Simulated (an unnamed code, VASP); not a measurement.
# Two plane-wave programs on MgO

POSCAR

```
MgO
1.0
    0.0000000000      2.1021086852      2.1021086852
    2.1021086852      0.0000000000      2.1021086852
    2.1021086852      2.1021086852      0.0000000000
Mg O
1 1
Direct
    0.0118928199     -0.0118928199      0.0118928199
    0.5000000000      0.5000000000      0.5000000000
```

INCAR.step1

```
  ALGO = Normal
  EDIFF = 1E-5
  ENCUT = 920
  GGA = PE
  GGA_COMPAT = F
  ISMEAR = 0
  LASPH = T
  LCHARG = F
  LREAL = F
  LWAVE = T
  NBANDS = 15
  NELM = 120
  PREC = Accurate
  SIGMA = 0.05
```

File INCAR.step2:

```
  ALGO = Normal
  EDIFF = 1E-6
  ENCUT = 920
  GGA_COMPAT = F
  ISIF = 2
  ISMEAR = 0
  ISTART = 1
  LASPH = T
  LCHARG = T
  LELF = T
  LMIXTAU = T
  LREAL = F
  LVHAR = T
  LWAVE = F
  METAGGA = R2SCAN
  NBANDS = 15
  NELM = 120
  PREC = Accurate
  SIGMA = 0.05
```

The input KPOINTS:

```
k-points
0
Gamma
  10 10 10
```

Input for the unnamed code:

```yaml
crystal:
  lattice:
    - [0.0, 2.1021086852, 2.1021086852]
    - [2.1021086852, 0.0, 2.1021086852]
    - [2.1021086852, 2.1021086852, 0.0]
  atoms:
    - { symbol: Mg, position: [0.0118928199, -0.0118928199, 0.0118928199] }
    - { symbol: O, position: [0.5, 0.5, 0.5] }
basis:
  ecutwfc: 500
kpoints:
  mp_grid: { grid: [10, 10, 10] }
hamiltonian:
  xc: r2scan
scf:
  occupations: { method: gaussian, width: 0.05 }
output:
  forces: true
  stress: true
  eigenvalues: true
```

Change from the starting cell: all Mg atoms moved +0.050 Å, as atom 1 along Cartesian [0 1 0].

Alike in both runs: task single point; functional r2SCAN; k mesh 10 × 10 × 10; occupations gaussian, width 0.05 eV; no spin polarisation.

```csv
,VASP,unnamed code
version,VASP 6.6.1,unnamed code
potentials or method,"VASP PAW PBE potentials, release 64 (Mg_sv, O)","scalar-relativistic, plane waves, PAW"
plane-wave cutoff (eV),920,500
valence electrons in the cell,16,16
```

The unnamed code gave:

- gap on the k mesh at the Fermi level (eV): 5.68
- least direct gap on the mesh (eV): 5.68
- pressure (GPa): 0.3
- traceless stress, the component that is largest in VASP (GPa): 0.62
- rms of the force components (eV/Å): 0.166

Task: What did VASP give for the same quantities?

Result: gap on the k mesh at the Fermi level (eV): 5.70; least direct gap on the mesh (eV): 5.70; pressure (GPa): 0.8; traceless stress, the component that is largest in VASP (GPa): 0.68; rms of the force components (eV/Å): 0.181.

VASP's potentials were made for PBE, not for r2SCAN. Atom by atom the forces differ by 0.016 eV/Å (rms over components).

Run times:

- unnamed code: 5.5 s of wall time on 1 thread of an Arm Neoverse V1, started by `dft run input.yaml --threads 1 --pin off --max-ram 2560MiB --backend cpu --events-out ev --progress --plain --runs-dir out`.

Each time is that of a single run on a host shared with other jobs, which can slow it. A time includes anything else that the run computed. The unnamed code was a development build. These times show the scale of the cost.
